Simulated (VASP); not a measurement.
# Sc2Al (P6_3/mmc) in VASP: a series of runs

Sc2Al is run at these levels: PBEsol; tasks: single point.

Program: VASP 6.6.1. These are calculated values, not measurements. Logs are shortened: lines on timing, memory, paths and dates and some standing lists are left out, and cuts for length are marked.

### Step 1. The cell of the first run

Symmetry: P6_3/mmc, No. 194, hexagonal system. Conventional cell: a = 4.972 Å, b = 4.972 Å, c = 6.390 Å, α = 90.00°, β = 90.00°, γ = 120.00°. Within 4.2 Å of Sc (site symmetry -3m) lie 8 Sc at 3.19 to 3.29 Å and 6 Al at 3.29 Å. Sc (site symmetry -6m2) has 5 Al at 2.87 to 3.19 Å and 6 Sc at 3.29 Å within 3.8 Å. Within 3.8 Å of Al (site symmetry -6m2) lie 11 Sc at 2.87 to 3.29 Å.

### Step 2. Single point, PBEsol (strain +0.025 along x and y, +0.050 along z)

File INCAR:

```
PREC = Accurate ; ENCUT = 520
EDIFF = 1E-6 ; ISMEAR = 0
SIGMA = 0.15 ; LREAL = False
LASPH = True ; NELM = 100
ALGO = Fast ; ISIF = 2
LWAVE = False ; LCHARG = False
GGA = PS ; NBANDS = 34
```

File KPOINTS:

```
regular mesh
0
Gamma
  12 12 8
```

File POSCAR:

```
Sc2Al
1.0
    4.9721714466      0.0000000000      0.0000000000
   -2.4860857233      4.3060267847      0.0000000000
    0.0000000000      0.0000000000      6.3897238862
Sc Al
4 2
Direct
    0.0000000000      0.0000000000      0.0000000000
    0.0000000000      0.0000000000      0.5000000000
    0.3333333333      0.6666666667      0.7500000000
    0.6666666667      0.3333333333      0.2500000000
    0.3333333333      0.6666666667      0.2500000000
    0.6666666667      0.3333333333      0.7500000000
```

Potentials or basis: VASP PAW PBE potentials, release 64 (Sc_sv, Al).

On the command line:

```console
cat potpaw_PBE.64/Sc_sv/POTCAR potpaw_PBE.64/Al/POTCAR > POTCAR
mpirun -np 1 vasp_std > vasp.out
```

OUTCAR:

```text
PREC = Accurate
   ENCUT = 520
   EDIFF = 1E-6
   ISMEAR = 0
   LREAL = False
   LASPH = True
   NELM = 100
   ISIF = 2
   GGA = PS

 ion  position               nearest neighbor table
   1  0.000  0.000  0.000-   2 3.19   2 3.19   4 3.29   5 3.29   6 3.29   3 3.29   3 3.29   5 3.29
                             4 3.29   6 3.29   4 3.29   6 3.29   3 3.29   5 3.29
   2  0.000  0.000  0.500-   1 3.19   1 3.19   4 3.29   5 3.29   6 3.29   3 3.29   3 3.29   5 3.29
                             4 3.29   6 3.29   4 3.29   6 3.29   3 3.29   5 3.29
   3  0.333  0.667  0.750-   6 2.87   6 2.87   6 2.87   5 3.19   5 3.19   1 3.29   2 3.29   2 3.29
                             1 3.29   2 3.29   1 3.29
   4  0.667  0.333  0.250-   5 2.87   5 2.87   5 2.87   6 3.19   6 3.19   1 3.29   2 3.29   1 3.29
                             2 3.29   1 3.29   2 3.29
   5  0.333  0.667  0.250-   4 2.87   4 2.87   4 2.87   3 3.19   3 3.19   1 3.29   2 3.29   2 3.29
                             1 3.29   2 3.29   1 3.29
   6  0.667  0.333  0.750-   3 2.87   3 2.87   3 2.87   4 3.19   4 3.19   1 3.29   2 3.29   1 3.29
                             2 3.29   1 3.29   2 3.29

  LATTYP: Found a hexagonal cell.
 ALAT       =     4.9721714466
 C/A-ratio  =     1.2850972568

  Lattice vectors:

 A1 = (   4.9721714466,   0.0000000000,   0.0000000000)
 A2 = (  -2.4860857233,   4.3060267847,   0.0000000000)
 A3 = (   0.0000000000,   0.0000000000,   6.3897238862)

Analysis of symmetry for initial positions (statically):
=====================================================================
 Subroutine PRICEL returns:
 Original cell was already a primitive cell.

 Routine SETGRP: Setting up the symmetry group for a
 hexagonal supercell.

 Subroutine GETGRP returns: Found 24 space group operations
 (whereof 12 operations were pure point group operations)
 out of a pool of 24 trial point group operations.

The static configuration has the point symmetry D_3d.
 The point group associated with its full space group is D_6h.

Analysis of symmetry for dynamics (positions and initial velocities):
=====================================================================
 Subroutine PRICEL returns:
 Original cell was already a primitive cell.

 Routine SETGRP: Setting up the symmetry group for a
 hexagonal supercell.

 Subroutine GETGRP returns: Found 24 space group operations
 (whereof 12 operations were pure point group operations)
 out of a pool of 24 trial point group operations.

The dynamic configuration has the point symmetry D_3d.
 The point group associated with its full space group is D_6h.

 Subroutine INISYM returns: Found 24 space group operations
 (whereof 12 operations are pure point group operations),
 and found     1 'primitive' translations

----------------------------------------------------------------------------------------

                                     Primitive cell

  volume of cell :     136.8059

  direct lattice vectors                    reciprocal lattice vectors
     4.972171447  0.000000000  0.000000000     0.201119372  0.116116324  0.000000000
    -2.486085723  4.306026785  0.000000000     0.000000000  0.232232647  0.000000000
     0.000000000  0.000000000  6.389723886     0.000000000  0.000000000  0.156501285

  length of vectors
     4.972171447  4.972171447  6.389723886     0.232232647  0.232232647  0.156501285

  position of ions in fractional coordinates (direct lattice)
     0.000000000  0.000000000  0.000000000
     0.000000000  0.000000000  0.500000000
     0.333333333  0.666666667  0.750000000
     0.666666667  0.333333333  0.250000000
     0.333333333  0.666666667  0.250000000
     0.666666667  0.333333333  0.750000000

  ion indices of the primitive-cell ions
   primitive index   ion index
                 1           1
                 2           2
                 3           3
                 4           4
                 5           5
                 6           6

----------------------------------------------------------------------------------------

 KPOINTS: regular mesh

Automatic generation of k-mesh.
 Grid dimensions read from file:
 generate k-points for:   12   12    8

 Generating k-lattice:

  Cartesian coordinates                     Fractional coordinates (reciprocal lattice)
     0.016759948  0.009676360  0.000000000     0.083333333 -0.000000000  0.000000000
     0.000000000  0.019352721  0.000000000     0.000000000  0.083333333  0.000000000
     0.000000000  0.000000000  0.019562661     0.000000000  0.000000000  0.125000000

  Length of vectors
     0.019352721  0.019352721  0.019562661

  Shift w.r.t. Gamma in fractional coordinates (k-lattice)
     0.000000000  0.000000000  0.000000000

 Subroutine IBZKPT returns following result:
 ===========================================

 Found     95 irreducible k-points:

 Following reciprocal coordinates:
            Coordinates               Weight
  0.000000  0.000000  0.000000      1.000000
  0.083333  0.000000  0.000000      6.000000
  0.166667 -0.000000  0.000000      6.000000
  0.250000 -0.000000  0.000000      6.000000
  0.333333  0.000000  0.000000      6.000000
  0.416667 -0.000000  0.000000      6.000000
[... 16 lines left out ...]
  0.250000 -0.000000  0.125000     12.000000
  0.333333  0.000000  0.125000     12.000000
 [... further k-points ...]
   k-points           NKPTS =     95   k-points in BZ     NKDIM =     95   number of bands    NBANDS=     34
   number of dos      NEDOS =    301   number of ions     NIONS =      6
   total plane-waves  NPLWV =  76800
   dimension x,y,z NGX =    40 NGY =   40 NGZ =   48
   dimension x,y,z NGXF=    80 NGYF=   80 NGZF=   96
   ions per type =               4   2
   NGX,Y,Z   is equivalent  to a cutoff of  13.37, 13.37, 12.49 a.u.
   NGXF,Y,Z  is equivalent  to a cutoff of  26.75, 26.75, 24.98 a.u.
 SYSTEM =  unknown system
   PREC   = accura    normal or accurate (medium, high low for compatibility)
   ISTART =      0    job   : 0-new  1-cont  2-samecut
   ICHARG =      2    charge: 1-file 2-atom 10-const
   ISPIN  =      1    spin polarized calculation?
   LNONCOLLINEAR =      F non collinear calculations
   LSORBIT =      F    spin-orbit coupling
   LASPH  =      T    aspherical Exc in radial PAW
   ENCUT  =  520.0 eV  38.22 Ry    6.18 a.u.   9.24  9.24 11.88*2*pi/ulx,y,z
   NELM   =    100;   NELMIN=  2; NELMDL= -5     # of ELM steps
   EDIFF  = 0.1E-05   stopping-criterion for ELM
   LREAL  =      F    real-space projection
   EDIFFG = 0.1E-04   stopping-criterion for IOM
   NSW    =      0    number of steps for IOM
   IBRION =     -1    ionic relax: 0-MD 1-quasi-New 2-CG
   NFREE  =      0    steps in history (QN), initial steepest desc. (CG)
   ISIF   =      2    stress and relaxation
   ISYM   =      2    0-nonsym 1-usesym 2-fastsym
   POTIM  = 0.5000    time-step for ionic-motion
   TEBEG  =    0.0;   TEEND  =   0.0 temperature during run
   PSTRESS=    0.0 pullay stress
   NELECT =      50.0000    total number of electrons
   NUPDOWN=      -1.0000    fix difference up-down
   EMIN   =  10.00;   EMAX   =-10.00  energy-range for DOS
   EFERMI =   0.00;   METHOD = LEGACY
   ISMEAR =     0;   SIGMA  =   0.15  broadening in eV -4-tet -1-fermi 0-gaus
   EFERMI_NEDOS =   21; number of points for ismear=-14 and -15
   IALGO  =     68    algorithm
   IMIX   =      4    mixing-type and parameters
     AMIX     =   0.40;   BMIX     =  1.00
     AMIX_MAG =   1.60;   BMIX_MAG =  1.00
  volume/ion in A,a.u.               =      22.80       153.87
  Fermi-wavevector in a.u.,A,eV,Ry     =   1.170478  2.211882 18.640231  1.370018
  Thomas-Fermi vector in A             =   2.306936
   LORBIT       =      0    0 simple, 1 ext, 2 COOP (PROOUT), +10 PAW based schemes
   GGA     = PS    functional components
   LHFCALC =     F    Hartree Fock is set to
   AEXX    =    0.0000 exact exchange contribution
   IVDW    =     0    specifies the selected vdW correction
   LEPSILON=     F    determine dielectric tensor
   LRPA    =     F    only Hartree local field effects (RPA)
 non-spin polarized calculation
 RMM-DIIS sequential band-by-band and
 Gauss-broadening in eV      SIGMA  =   0.15
  energy-cutoff  :      520.00
  volume of cell :      136.81
 maximum number of plane-waves:      3744
 NGX is ok and might be reduce to    40

 number of electron      50.0000009 magnetization

 Free energy of the ion-electron system (eV)
  ---------------------------------------------------
  ext. energy  EPLUGINS =         0.00000000
  ---------------------------------------------------
  free energy    TOTEN  =       -36.50506516 eV

  energy without entropy =      -36.41420276  energy(sigma->0) =      -36.45963396

 E-fermi :   4.2978     XC(G=0):  -9.9100

 val. band max:        4.2937251164   @ k =   0.0833   0.0833   0.3750
 cond. band min:       4.2989894368   @ k =   0.1667   0.0833   0.0000
 fundamental gap:      0.0052643204
 Fermi energy:         4.2977522451

 k-point     1 :       0.0000    0.0000    0.0000
  band No.  band energies     occupation
      1     -45.2078      2.00000
      2     -45.1723      2.00000
      3     -45.1273      2.00000
      4     -45.1189      2.00000
      5     -23.9925      2.00000
      6     -23.9925      2.00000
[... 26 lines left out ...]
     33       7.4846      0.00000
     34       8.2440      0.00000

 k-point     2 :       0.0833    0.0000    0.0000
  band No.  band energies     occupation
      1     -45.2073      2.00000
      2     -45.1723      2.00000
      3     -45.1273      2.00000
      4     -45.1194      2.00000
      5     -23.9966      2.00000
      6     -23.9944      2.00000
[... 26 lines left out ...]
     33       6.8217      0.00000
     34       7.4999      0.00000
[... 775 lines left out ...]
     33       6.3343      0.00000
     34       6.5375      0.00000

 k-point    24 :       0.3333    0.0000    0.1250
  band No.  band energies     occupation
      1     -45.2005      2.00000
      2     -45.1735      2.00000
      3     -45.1274      2.00000
      4     -45.1248      2.00000
      5     -24.0281      2.00000
      6     -24.0087      2.00000
[... 26 lines left out ...]
     33       6.1695      0.00000
     34       6.5483      0.00000

 [... further k-points ...]

------------------------ aborting loop because EDIFF is reached ----------------------------------------

  FORCE on cell =-STRESS in cart. coord.  units (eV):
  Direction    XX          YY          ZZ          XY          YZ          ZX
  --------------------------------------------------------------------------------------
  -------------------------------------------------------------------------------------
  Total       -4.5779513     -4.5779513     -5.8507290     -0.0000000      0.0000000     -0.0000000
  in kB      -53.6138305    -53.6138305    -68.5197315     -0.0000000      0.0000000     -0.0000000
  external PRESSURE =     -58.5824642 kB  Pullay stress =       0.0000000 kB

 VOLUME and BASIS-vectors are now :
 -----------------------------------------------------------------------------
  energy-cutoff  :      520.00
  volume of cell :      136.81
      direct lattice vectors                 reciprocal lattice vectors
     4.972171447  0.000000000  0.000000000     0.201119372  0.116116324  0.000000000
    -2.486085723  4.306026785  0.000000000     0.000000000  0.232232647  0.000000000
     0.000000000  0.000000000  6.389723886     0.000000000  0.000000000  0.156501285

 POSITION                                       TOTAL-FORCE (eV/Angst)
 -----------------------------------------------------------------------------------
      0.00000      0.00000      0.00000        -0.000000     -0.000000     -0.000000
      0.00000      0.00000      3.19486        -0.000000     -0.000000     -0.000000
     -0.00000      2.87068      4.79229        -0.000000     -0.000000      0.000000
      2.48609      1.43534      1.59743         0.000000      0.000000      0.000000
     -0.00000      2.87068      1.59743         0.000000      0.000000     -0.000000
      2.48609      1.43534      4.79229         0.000000     -0.000000     -0.000000
 -----------------------------------------------------------------------------------
    total drift:                               -0.000000     -0.000000     -0.000000

  FREE ENERGIE OF THE ION-ELECTRON SYSTEM (eV)
  ---------------------------------------------------
  free  energy   TOTEN  =       -36.5050651619 eV

  energy  without entropy=      -36.4142027572  energy(sigma->0) =      -36.45963396
```

It took 7.8 min on 1 thread of AMD EPYC 9R45 (Zen 5), shared host; peak memory 0.47 GiB.

Results:

- Free energy: -36.5051 eV
- Pressure: -5.9 GPa
- Band gap on the k mesh: zero (bands 25 and 26 overlap by 0.64 eV)

Stress tensor (GPa, compression positive):
```
-5.36  0.00  0.00
 0.00 -5.36  0.00
 0.00  0.00 -6.85
```

Caveat: the cell differs from its parent crystal (strain +0.025 along x and y, +0.050 along z); the cell stands under tension; the PAW data sets were made with another functional, which shifts forces and pressure a little.

### Step 3. Single point, PBEsol (strain +0.050 along x and y, +0.025 along z)

File INCAR:

```
PREC = Accurate
ENCUT = 520
EDIFF = 1E-6
ISMEAR = 0
SIGMA = 0.15
LREAL = F
LASPH = T
NELM = 80
ALGO = Fast
ISIF = 2
LWAVE = F
LCHARG = F
GGA = PS
NBANDS = 34
```

KPOINTS is that of step 2.

POSCAR: that of step 2 with these lines changed.

```diff
@@ -2,5 +2,5 @@
 1.0
-    4.9721714466      0.0000000000      0.0000000000
-   -2.4860857233      4.3060267847      0.0000000000
-    0.0000000000      0.0000000000      6.3897238862
+    5.0934439209      0.0000000000      0.0000000000
+   -2.5467219604      4.4110518282      0.0000000000
+    0.0000000000      0.0000000000      6.2375876032
 Sc Al
```

Potentials or basis: VASP PAW PBE potentials, release 64 (Sc_sv, Al).

On the command line:

```console
cat potpaw_PBE.64/Sc_sv/POTCAR potpaw_PBE.64/Al/POTCAR > POTCAR
mpirun -np 1 vasp_std > vasp.out
```

Run time: 7.2 min. Hardware: 1 thread of AMD EPYC 9R45 (Zen 5), shared host; peak memory 0.48 GiB.

The run converged. Its results:

* Free energy: -36.3423 eV
* Pressure: -7.2 GPa
* Band gap on the k mesh: zero (bands 25 and 26 overlap by 0.60 eV)

Stress tensor (GPa, compression positive):
```
-8.33  0.00  0.00
 0.00 -8.33  0.00
 0.00  0.00 -4.98
```

Levels at points of the mesh, in eV from the Fermi level:
```
           k point  band 23  band 24  band 25  band 26  band 27  band 28
(0.00, 0.00, 0.00)    -0.62    -0.62    -0.24    -0.24    -0.09    -0.09
(0.50, 0.00, 0.00)    -1.04    -0.95    -0.59     0.24     0.34     0.70
(0.00, 0.00, 0.50)    -0.93    -0.93     0.12     0.12     0.12     0.12
(0.50, 0.00, 0.50)    -0.90    -0.90     0.19     0.19     0.49     0.49
```

Caveat: the cell differs from its parent crystal (strain +0.050 along x and y, +0.025 along z); the cell stands under tension; the PAW data sets were made with another functional, which shifts forces and pressure a little.

### Step 4. Single point, PBEsol (strain +0.050 along x and y, +0.050 along z)

File INCAR:

```
ALGO     = Fast           # electronic algorithm
EDIFF    = 1E-6           # SCF threshold, eV
ENCUT    = 520            # plane-wave cutoff, eV
GGA      = PS             # functional
ISIF     = 2              # what is computed and relaxed
ISMEAR   = 0              # smearing method
LASPH    = T              # aspherical terms in the spheres
LCHARG   = F              # write CHGCAR
LREAL    = F              # projectors in reciprocal space
LWAVE    = F              # write WAVECAR
NBANDS   = 34             # bands
NELM     = 100            # most SCF steps
PREC     = Accurate       # precision mode
SIGMA    = 0.15           # smearing width, eV
```

File KPOINTS:

```
k-points
0
Gamma
  12 12 8
```

POSCAR: that of step 3 with these lines changed.

```diff
@@ -4,3 +4,3 @@
    -2.5467219604      4.4110518282      0.0000000000
-    0.0000000000      0.0000000000      6.2375876032
+    0.0000000000      0.0000000000      6.3897238862
 Sc Al
```

Potentials or basis: VASP PAW PBE potentials, release 64 (Sc_sv, Al).

On the command line:

```console
cat potpaw_PBE.64/Sc_sv/POTCAR potpaw_PBE.64/Al/POTCAR > POTCAR
mpirun -np 1 vasp_std > vasp.out
```

OUTCAR:

```text
EDIFF = 1E-6
   ENCUT = 520
   GGA = PS
   ISIF = 2
   ISMEAR = 0
   LASPH = T
   LREAL = F
   NELM = 100
   PREC = Accurate

 ion  position               nearest neighbor table
   1  0.000  0.000  0.000-   2 3.19   2 3.19   4 3.35   5 3.35   6 3.35   3 3.35   3 3.35   5 3.35
                             4 3.35   6 3.35   4 3.35   6 3.35   3 3.35   5 3.35
   2  0.000  0.000  0.500-   1 3.19   1 3.19   4 3.35   5 3.35   6 3.35   3 3.35   3 3.35   5 3.35
                             4 3.35   6 3.35   4 3.35   6 3.35   3 3.35   5 3.35
   3  0.333  0.667  0.750-   6 2.94   6 2.94   6 2.94   5 3.19   5 3.19   1 3.35   2 3.35   2 3.35
[... 1106 lines left out ...]
  -------------------------------------------------------------------------------------
  Total       -7.7157193     -7.7157193     -6.6787818     -0.0000000      0.0000000     -0.0000000
  in kB      -86.1095307    -86.1095307    -74.5370257     -0.0000000      0.0000000     -0.0000000
  external PRESSURE =     -82.2520290 kB  Pullay stress =       0.0000000 kB

 VOLUME and BASIS-vectors are now :
 -----------------------------------------------------------------------------
  energy-cutoff  :      520.00
  volume of cell :      143.56
      direct lattice vectors                 reciprocal lattice vectors
     5.093443921  0.000000000  0.000000000     0.196330816  0.113351649  0.000000000
    -2.546721960  4.411051828  0.000000000     0.000000000  0.226703299  0.000000000
     0.000000000  0.000000000  6.389723886     0.000000000  0.000000000  0.156501285

 POSITION                                       TOTAL-FORCE (eV/Angst)
 -----------------------------------------------------------------------------------
      0.00000      0.00000      0.00000        -0.000000     -0.000000     -0.000000
      0.00000      0.00000      3.19486        -0.000000     -0.000000     -0.000000
     -0.00000      2.94070      4.79229         0.000000     -0.000000     -0.000000
      2.54672      1.47035      1.59743        -0.000000      0.000000      0.000000
     -0.00000      2.94070      1.59743        -0.000000      0.000000     -0.000000
      2.54672      1.47035      4.79229        -0.000000     -0.000000     -0.000000
 -----------------------------------------------------------------------------------
    total drift:                               -0.000000      0.000000     -0.000000

  FREE ENERGIE OF THE ION-ELECTRON SYSTEM (eV)
  ---------------------------------------------------
  free  energy   TOTEN  =       -36.2101436747 eV

  energy  without entropy=      -36.1178737014  energy(sigma->0) =      -36.16400869
```

It took 7.6 min on 1 thread of AMD EPYC 9R45 (Zen 5), shared host; peak memory 0.48 GiB.

What came out:

```
Free energy            : -36.2101 eV
Pressure               : -8.2 GPa
Band gap on the k mesh : zero (bands 25 and 26 overlap by 0.59 eV)
```

Stress tensor (GPa, compression positive):
```
-8.61  0.00  0.00
 0.00 -8.61  0.00
 0.00  0.00 -7.45
```

Caveat: the cell differs from its parent crystal (strain +0.050 along x and y, +0.050 along z); the cell stands under tension; the PAW data sets were made with another functional, which shifts forces and pressure a little.

### Step 5. The runs side by side

| cell | gap on the mesh (eV) | pressure (GPa) |
| --- | --- | --- |
| a = 4.972, b = 4.972, c = 6.390 Å, angles 90.0, 90.0, 120.0°, 6 atoms | none | -5.9 |
| a = 5.093, b = 5.093, c = 6.238 Å, angles 90.0, 90.0, 120.0°, 6 atoms | none | -7.2 |
| a = 5.093, b = 5.093, c = 6.390 Å, angles 90.0, 90.0, 120.0°, 6 atoms | none | -8.2 |

Alike in all rows: task single point; level PBEsol; potentials or basis VASP PAW PBE potentials, release 64 (Sc_sv, Al); no spin polarisation; k mesh 12 × 12 × 8; cutoff (eV) 520; smearing gaussian 0.15 eV.

Caveats: the cell stands under tension; the PAW data sets were made with another functional, which shifts forces and pressure a little.

Total energies depend on the potentials used, so only differences within one code and one set of settings carry meaning.
